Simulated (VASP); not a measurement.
Set up this calculation in VASP 6.6.1, as the native input.

```
Task                   : single point
Functional             : LDA
Potentials or basis    : VASP PAW LDA potentials, release 64 (Bi_d)
Cutoff                 : 500 eV
k mesh                 : 11 × 11 × 11
Occupations            : fermi-dirac, width 0.08 eV
Spin                   : no spin polarisation
Dipole correction      : no
Further INCAR settings : ALGO = Normal; EDIFF = 1e-06; NBANDS = 22
```

The structure of Bi lies in POSCAR:

```
Bi
1.0
    0.0000000000      3.2245241069      3.2245241069
    3.2245241069      0.0000000000      3.2245241069
    3.2245241069      3.2245241069      0.0000000000
Bi
2
Direct
   -0.1250000000     -0.1250000000     -0.1250000000
    0.1250000000      0.1250000000      0.1250000000
```

This isn't the form of Bi at room conditions, which is rhombohedral.

These files were run (other wordings do the same):

INCAR

```
  PREC = Accurate
  ENCUT = 500
  EDIFF = 1E-6
  ISMEAR = -1
  SIGMA = 0.08
  LREAL = F
  LASPH = T
  NELM = 120
  ALGO = Normal
  ISIF = 2
  LWAVE = F
  LCHARG = F
  GGA = CA
  NBANDS = 22
  GGA_COMPAT = F
```

KPOINTS

```
Automatic mesh
0
Gamma
  11 11 11
```

Potentials or basis: VASP PAW LDA potentials, release 64 (Bi_d).

Run with:

```bash
$ cat potpaw_LDA.64/Bi_d/POTCAR > POTCAR
$ mpirun -np 1 vasp_std > vasp.out
```

Results of the run:

```json
{"Pressure": "19.1 GPa", "Band gap on the k mesh": "zero (bands 15 and 16 overlap by 1.32 eV)"}
```

Caveat: the cell stands under pressure; spin-orbit coupling is left out, which moves the levels of the heavy elements.

It took 42 s on 1 thread of Intel Xeon 8481C, with other jobs on the host, peak memory 0.2 GiB.
